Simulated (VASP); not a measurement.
Wanted: the native input for a VASP 6.6.1 run.

```yaml
Task: single point
Functional: PBE
Potentials_or_basis: VASP PAW PBE potentials, release 64 (Ga_d, P)
Cutoff: 500 eV
k_mesh: 14 × 14 × 14
Occupations: gaussian, width 0.02 eV
Spin: no spin polarisation
Dipole_correction: no
Further_INCAR_settings: ALGO = Normal; EDIFF = 1e-06; NBANDS = 16
```

The structure of GaP lies in POSCAR:

```
GaP
1.0
    0.0000000000      2.7252500000      2.7252500000
    2.7252500000      0.0000000000      2.7252500000
    2.7252500000      2.7252500000      0.0000000000
Ga P
1 1
Direct
    0.0000000000      0.0000000000      0.0000000000
    0.2500000000      0.2500000000      0.2500000000
```

One way to write it, as run:

INCAR

```
SYSTEM = GaP
PREC = Accurate ; ENCUT = 500
EDIFF = 1E-6 ; ISMEAR = 0
SIGMA = 0.02 ; LREAL = .False.
LASPH = .True. ; NELM = 120
ALGO = Normal ; ISIF = 2
LWAVE = .False. ; LCHARG = .False.
GGA = PE ; NBANDS = 16
GGA_COMPAT = .False.
```

KPOINTS

```
regular mesh
0
Gamma
  14 14 14
  0 0 0
```

Potentials or basis: VASP PAW PBE potentials, release 64 (Ga_d, P).

Launch:

```bash
$ cat potpaw_PBE.64/Ga_d/POTCAR potpaw_PBE.64/P/POTCAR > POTCAR
$ mpirun -np 1 vasp_std > vasp.out
```

It gave:

```yaml
Pressure: 2.4 GPa
Band_gap_on_the_k_mesh: 1.59 eV (least direct gap 1.83 eV)
```

Wall time 87 s on 1 thread of Intel Xeon 8481C (shared host), peak memory 0.2 GiB.
